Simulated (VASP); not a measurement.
A run of VASP 6.6.1 is set up as follows.

The input INCAR:

```
ALGO     = Normal         # electronic algorithm
EDIFF    = 1E-6           # SCF threshold, eV
ENCUT    = 520            # plane-wave cutoff, eV
ISIF     = 2              # what is computed and relaxed
ISMEAR   = -1             # smearing method
LASPH    = T              # aspherical terms in the spheres
LCHARG   = F              # write CHGCAR
LREAL    = F              # projectors in reciprocal space
LWAVE    = F              # write WAVECAR
NBANDS   = 15             # bands
NELM     = 60             # most SCF steps
PREC     = Accurate       # precision mode
SIGMA    = 0.08           # smearing width, eV
```

File KPOINTS:

```
k-points
0
Gamma
  5 5 7
```

POSCAR

```
Li2Pd
1.0
    4.2220000000      0.0000000000      0.0000000000
   -2.1110000000      3.6563592548      0.0000000000
    0.0000000000      0.0000000000      2.7240000000
Li Pd
2 1
Direct
    0.3681317926      0.6242157406      0.5307488987
    0.6967090151      0.3196904129      0.5728524229
   -0.0042285505      0.0036580104     -0.0067562408
```

Potentials or basis: VASP PAW LDA potentials, release 64 (Li_sv, Pd).

The run is started by

```bash
$ cat potpaw_LDA.64/Li_sv/POTCAR potpaw_LDA.64/Pd/POTCAR > POTCAR
$ mpirun -np 1 vasp_std > vasp.out
```

(1) Predict the band gap on the k mesh.

(2) Predict the largest force.

Results:

(1) zero (bands 8 and 9 overlap by 1.83 eV).

(2) 0.558 eV/Å.

Time and hardware: the LDA single point behind this (3 atoms in its input) took 18 s (wall time) on one MPI rank of Intel Xeon Platinum 8559C (Emerald Rapids). The host was shared with other jobs.
